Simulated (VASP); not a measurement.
A run of VASP 6.6.1 is set up as follows.

File INCAR:

```
PREC = Accurate ; ENCUT = 600
EDIFF = 1E-6 ; ISMEAR = 0
SIGMA = 0.1 ; LREAL = False
LASPH = True ; NELM = 60
ALGO = Normal ; ISIF = 3
LWAVE = False ; LCHARG = False
GGA = PE ; IBRION = 2
NSW = 90 ; EDIFFG = -0.04
```

Contents of KPOINTS:

```
Automatic mesh
0
Gamma
  3 3 6
```

POSCAR

```
V2O5
1.0
    6.1658512873      0.0000000000      0.0000000000
   -3.0829256437      5.3397838508      0.0000000000
    0.0000000000      0.0000000000      3.6565627282
V O
2 5
Direct
    0.3333333333      0.6666666667      0.5000000000
    0.6666666667      0.3333333333      0.5000000000
    0.3333333333      0.6666666667      0.0000000000
    0.0000000000      0.5000000000      0.5000000000
    0.5000000000      0.5000000000      0.5000000000
    0.5000000000      0.0000000000      0.5000000000
    0.6666666667      0.3333333333      0.0000000000
```

Potentials or basis: VASP PAW PBE potentials, release 64 (V_sv, O).

Run with:

```bash
$ cat potpaw_PBE.64/V_sv/POTCAR potpaw_PBE.64/O/POTCAR > POTCAR
$ mpirun -np 1 vasp_std > vasp.out
```

Estimate the space group after relaxing (to 0.1 Å).

P6/mmm (No. 191).

What does it give for the relaxed volume?

17.25 Å³/atom.

What does it give for the band gap on the k mesh?

0.16 eV (least direct gap 0.69 eV).

Final structure:
```xyz
7
Lattice="6.1724 0.0000 0.0000 -3.0862 5.3455 0.0000 0.0000 0.0000 3.6599" Properties=species:S:1:pos:R:3 pbc="T T T"
V     0.0000    3.5636    1.8299
V     3.0862    1.7818    1.8299
O     0.0000    3.5636    0.0000
O    -1.5431    2.6727    1.8299
O     1.5431    2.6727    1.8299
O     3.0862    0.0000    1.8299
O     3.0862    1.7818    0.0000
```

Caveat: semilocal functionals underestimate gaps, and a narrow one can read as zero. A k mesh can miss the band edges.

Run time: the PBE cell relaxation behind this (7 atoms in its input) needed 2.9 min (wall time) on one MPI rank of virtual AMD Turin. The host was shared, so the time is rough.
